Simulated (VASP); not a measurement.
# Mg7Se (P-31m) in VASP: single point with PBE

Aim: the single point of Mg7Se with PBE.

Everything below comes from runs of VASP 6.6.1. Logs are shortened: lines on timing, memory, paths and dates and some standing lists are left out, and cuts for length are marked.

**1. The cell of the first run**

It takes space group P-31m (No. 162, trigonal). The conventional cell has a = 5.962 Å, b = 5.962 Å, c = 6.092 Å, α = 90.00°, β = 90.00°, γ = 120.00°. Within 4.0 Å of Mg (site symmetry m) lie 2 Se at 2.94 to 3.76 Å and 12 Mg at 2.95 to 3.97 Å. Mg (site symmetry -3m) has 12 Mg at 2.95 to 3.76 Å and 2 Se at 3.05 Å within 3.9 Å. Within 3.9 Å of Se (site symmetry -3m) lie 14 Mg at 2.94 to 3.76 Å.

The cell was generated, and may not be a known phase.

**2. Single point, PBE**

File INCAR:

```
SYSTEM = Mg7Se
PREC = Accurate ; ENCUT = 600
EDIFF = 1E-6 ; ISMEAR = 0
SIGMA = 0.2 ; LREAL = .False.
LASPH = .True. ; NELM = 120
ALGO = Normal ; ISIF = 2
LWAVE = .False. ; LCHARG = .True.
GGA = PE ; LELF = .True.
LVHAR = .True. ; NBANDS = 20
GGA_COMPAT = .False.
```

File KPOINTS:

```
Automatic mesh
0
Gamma
  4 4 3
  0 0 0
```

File POSCAR:

```
Mg7Se
1.0
    5.9615067663      0.0000000000      0.0000000000
   -2.9807533831      5.1628163044      0.0000000000
    0.0000000000      0.0000000000      6.0915914776
Mg Se
7 1
Direct
    0.5768167731      0.0000000000      0.7512037213
    0.0000000000      0.5768167731      0.7512037213
    0.4231832269      0.4231832269      0.7512037213
    0.0000000000      0.4231832269      0.2487962787
    0.4231832269      0.0000000000      0.2487962787
    0.5768167731      0.5768167731      0.2487962787
    0.0000000000      0.0000000000      0.5000000000
    0.0000000000      0.0000000000      0.0000000000
```

Potentials or basis: VASP PAW PBE potentials, release 64 (Mg, Se).

Launch:

```console
cat potpaw_PBE.64/Mg/POTCAR potpaw_PBE.64/Se/POTCAR > POTCAR
mpirun -np 1 vasp_std > vasp.out
```

OUTCAR:

```text
SYSTEM = Mg7Se
   PREC = Accurate
   ENCUT = 600
   EDIFF = 1E-6
   ISMEAR = 0
   LREAL = .False.
   LASPH = .True.
   NELM = 120
   ISIF = 2
   GGA = PE

 ion  position               nearest neighbor table
   1  0.577  0.000  0.751-   8 2.94   7 2.95   3 3.08   3 3.08   2 3.08   2 3.08   5 3.17   5 3.19

   2  0.000  0.577  0.751-   8 2.94   7 2.95   1 3.08   3 3.08   1 3.08   3 3.08   4 3.17   4 3.19

   3  0.423  0.423  0.751-   8 2.94   7 2.95   1 3.08   1 3.08   2 3.08   2 3.08   6 3.17   6 3.19
[... 7 lines left out ...]
   7  0.000  0.000  0.500-   2 2.95   4 2.95   3 2.95   6 2.95   5 2.95   1 2.95   8 3.05   8 3.05

   8  0.000  0.000  0.000-   2 2.94   4 2.94   3 2.94   6 2.94   5 2.94   1 2.94   7 3.05   7 3.05

  LATTYP: Found a hexagonal cell.
 ALAT       =     5.9615067663
 C/A-ratio  =     1.0218207773

  Lattice vectors:

 A1 = (   5.9615067663,   0.0000000000,   0.0000000000)
 A2 = (  -2.9807533831,   5.1628163044,   0.0000000000)
 A3 = (   0.0000000000,   0.0000000000,   6.0915914776)

Analysis of symmetry for initial positions (statically):
=====================================================================
 Subroutine PRICEL returns:
 Original cell was already a primitive cell.

 Routine SETGRP: Setting up the symmetry group for a
 hexagonal supercell.

 Subroutine GETGRP returns: Found 12 space group operations
 (whereof 12 operations were pure point group operations)
 out of a pool of 24 trial point group operations.

The static configuration has the point symmetry D_3d.

Analysis of symmetry for dynamics (positions and initial velocities):
=====================================================================
 Subroutine PRICEL returns:
 Original cell was already a primitive cell.

 Routine SETGRP: Setting up the symmetry group for a
 hexagonal supercell.

 Subroutine GETGRP returns: Found 12 space group operations
 (whereof 12 operations were pure point group operations)
 out of a pool of 24 trial point group operations.

The dynamic configuration has the point symmetry D_3d.

 Subroutine INISYM returns: Found 12 space group operations
 (whereof 12 operations are pure point group operations),
 and found     1 'primitive' translations

[... 89 lines left out ...]
   NELM   =    120;   NELMIN=  2; NELMDL= -5     # of ELM steps
   EDIFF  = 0.1E-05   stopping-criterion for ELM
   LREAL  =      F    real-space projection
   EDIFFG = 0.1E-04   stopping-criterion for IOM
   NSW    =      0    number of steps for IOM
   IBRION =     -1    ionic relax: 0-MD 1-quasi-New 2-CG
   NFREE  =      0    steps in history (QN), initial steepest desc. (CG)
   ISIF   =      2    stress and relaxation
   ISYM   =      2    0-nonsym 1-usesym 2-fastsym
   POTIM  = 0.5000    time-step for ionic-motion
   TEBEG  =    0.0;   TEEND  =   0.0 temperature during run
   PSTRESS=    0.0 pullay stress
   NELECT =      20.0000    total number of electrons
   NUPDOWN=      -1.0000    fix difference up-down
   EMIN   =  10.00;   EMAX   =-10.00  energy-range for DOS
   EFERMI =   0.00;   METHOD = LEGACY
   ISMEAR =     0;   SIGMA  =   0.20  broadening in eV -4-tet -1-fermi 0-gaus
   EFERMI_NEDOS =   21; number of points for ismear=-14 and -15
   IALGO  =     38    algorithm
   IMIX   =      4    mixing-type and parameters
     AMIX     =   0.40;   BMIX     =  1.00
     AMIX_MAG =   1.60;   BMIX_MAG =  1.00
  volume/ion in A,a.u.               =      23.44       158.15
  Fermi-wavevector in a.u.,A,eV,Ry     =   0.776415  1.467211  8.201858  0.602820
  Thomas-Fermi vector in A             =   1.878887
   LORBIT       =      0    0 simple, 1 ext, 2 COOP (PROOUT), +10 PAW based schemes
   GGA     = PE    functional components
   LHFCALC =     F    Hartree Fock is set to
   AEXX    =    0.0000 exact exchange contribution
   IVDW    =     0    specifies the selected vdW correction
   LEPSILON=     F    determine dielectric tensor
   LRPA    =     F    only Hartree local field effects (RPA)
 non-spin polarized calculation
 Gauss-broadening in eV      SIGMA  =   0.20
  energy-cutoff  :      600.00
  volume of cell :      187.49
 maximum number of plane-waves:      6268
   NGX = 23   NGY = 23   NGZ = 25

 number of electron      20.0000000 magnetization

 Free energy of the ion-electron system (eV)
  ---------------------------------------------------
  ext. energy  EPLUGINS =         0.00000000
  ---------------------------------------------------
  free energy    TOTEN  =       -14.41600434 eV

  energy without entropy =      -14.38879716  energy(sigma->0) =      -14.40240075

 E-fermi :   3.0192     XC(G=0):  -8.5685

 val. band max:        2.8546718050   @ k =   0.5000   0.0000   0.0000
 cond. band min:       3.0776932973   @ k =   0.5000   0.0000   0.0000
 fundamental gap:      0.2230214923
 Fermi energy:         3.0191670813

 k-point     1 :       0.0000    0.0000    0.0000
  band No.  band energies     occupation
      1     -10.4860      2.00000
      2      -2.9658      2.00000
      3      -1.8787      2.00000
      4      -1.1621      2.00000
      5      -1.1621      2.00000
      6       0.5026      2.00000
[... 196 lines left out ...]
     19       7.0838      0.00000
     20       7.6664      0.00000

------------------------ aborting loop because EDIFF is reached ----------------------------------------

  FORCE on cell =-STRESS in cart. coord.  units (eV):
  Direction    XX          YY          ZZ          XY          YZ          ZX
  --------------------------------------------------------------------------------------
  -------------------------------------------------------------------------------------
  Total        0.3576983      0.3576983     -0.2544111      0.0000000      0.0000000     -0.0000000
  in kB        3.0567078      3.0567078     -2.1740679      0.0000000      0.0000000     -0.0000000
  external PRESSURE =       1.3131159 kB  Pullay stress =       0.0000000 kB

 VOLUME and BASIS-vectors are now :
 -----------------------------------------------------------------------------
  energy-cutoff  :      600.00
  volume of cell :      187.49
      direct lattice vectors                 reciprocal lattice vectors
     5.961506766  0.000000000  0.000000000     0.167742827  0.096846367  0.000000000
    -2.980753383  5.162816304  0.000000000     0.000000000  0.193692733  0.000000000
     0.000000000  0.000000000  6.091591478     0.000000000  0.000000000  0.164160713

 POSITION                                       TOTAL-FORCE (eV/Angst)
 -----------------------------------------------------------------------------------
      3.43870      0.00000      4.57603         0.001947     -0.000000      0.023927
     -1.71935      2.97800      4.57603        -0.000974      0.001686      0.023927
      1.26140      2.18482      4.57603        -0.000974     -0.001686      0.023927
     -1.26140      2.18482      1.51557         0.000974     -0.001686     -0.023927
      2.52281      0.00000      1.51557        -0.001947      0.000000     -0.023927
      1.71935      2.97800      1.51557         0.000974      0.001686     -0.023927
      0.00000      0.00000      3.04580         0.000000      0.000000     -0.000000
      0.00000      0.00000      0.00000         0.000000      0.000000     -0.000000
 -----------------------------------------------------------------------------------
    total drift:                               -0.000000     -0.000000     -0.000000

  FREE ENERGIE OF THE ION-ELECTRON SYSTEM (eV)
  ---------------------------------------------------
  free  energy   TOTEN  =       -14.4160043354 eV

  energy  without entropy=      -14.3887971556  energy(sigma->0) =      -14.40240075
```

stdout:

```text
POSCAR found type information on POSCAR MgSe
 POSCAR found :  2 types and       8 ions
 scaLAPACK will be used
 LDA part: xc-table for (Slater+PW92), standard interpolation
 POSCAR, INCAR and KPOINTS ok, starting setup
 FFT: planning ... GRIDC
 FFT: planning ... GRID_SOFT
 FFT: planning ... GRID
 WAVECAR not read
 entering main loop
```

Wall time 60 s (1 thread of Intel Xeon (Emerald Rapids), shared host); peak memory 0.33 GiB.

Results:

```yaml
Free_energy: -14.4160 eV
Pressure: 0.1 GPa
Largest_force: 0.024 eV/Å
Band_gap_on_the_k_mesh: zero (bands 10 and 11 overlap by 0.97 eV)
```

Forces on the atoms (eV/Å):
```
Mg   0.002  0.000  0.024
Mg  -0.001  0.002  0.024
Mg  -0.001 -0.002  0.024
Mg   0.001 -0.002 -0.024
Mg  -0.002  0.000 -0.024
Mg   0.001  0.002 -0.024
Mg   0.000  0.000  0.000
Se   0.000  0.000  0.000
```

The gap in the log of VASP goes by the Fermi energy; the results here count the filled bands.